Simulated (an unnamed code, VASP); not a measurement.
# Two plane-wave programs on Zn2Cd3S5

```xyz
10
Lattice="0.0003 -4.0400 0.0054 4.0396 -0.0003 0.0080 -1.9917 1.9995 14.4270" Properties=species:S:1:pos:R:3 pbc="T T T"
Zn    0.0052   -2.0246    4.3888
Zn    0.0288   -2.0304   10.0504
Cd    2.0386   -0.0228   12.8825
Cd    2.0309   -0.0034    1.5593
Cd    2.0178   -0.0170    7.2213
S     2.0446   -2.0337    8.7832
S     0.0212   -0.0117   11.3211
S     2.0581   -2.0425   14.4397
S     2.0270   -2.0231    3.1193
S     0.0031   -0.0056    5.6578
```

Change from the starting cell: cell x1, atoms moved at random (sigma 0.15 Å) and cell strained at random (1.5 %), then relaxed without symmetry.

Alike in both runs: functional PBE; k mesh 4 × 4 × 4; occupations gaussian, width 0.1 eV; no spin polarisation.

The unnamed code relaxed the structure, and its values are those at the end. VASP's run is a single point on that final structure, the one shown.

|  | VASP | unnamed code |
| --- | --- | --- |
| version | VASP 6.6.1 | unnamed code |
| potentials or method | VASP PAW PBE potentials, release 64 (Zn, Cd, S) | scalar-relativistic, plane waves, PAW |
| plane-wave cutoff (eV) | 520 | 420 |
| valence electrons in the cell | 90 | 114 |

The unnamed code gave:

- gap on the k mesh at the Fermi level (eV): 1.28
- least direct gap on the mesh (eV): 1.28
- pressure (GPa): 0.0
- rms of the force components (eV/Å): 0.009

Question: Estimate VASP's values.

Answer: gap on the k mesh at the Fermi level (eV): 1.28; least direct gap on the mesh (eV): 1.28; pressure (GPa): 0.2; rms of the force components (eV/Å): 0.014.

With one functional, cell and mesh, what is left measures potentials, basis and numerics. VASP's potentials hold 90 valence electrons a cell and the unnamed code's 114, so a difference there can come from the potentials and not from the codes.

Time and hardware:

- unnamed code: 150 s of wall time on 4 threads of an Intel Xeon at 2.5 GHz (Skylake/Cascade Lake), started by `dft run input.yaml --threads 4 --pin off --max-ram 8192MiB --backend cpu --events-out ev --progress --plain --runs-dir out`.

Each run was timed once on a shared host, so it is rough. The unnamed code's time covers its whole relaxation, of 5 steps. The unnamed code was a development build.
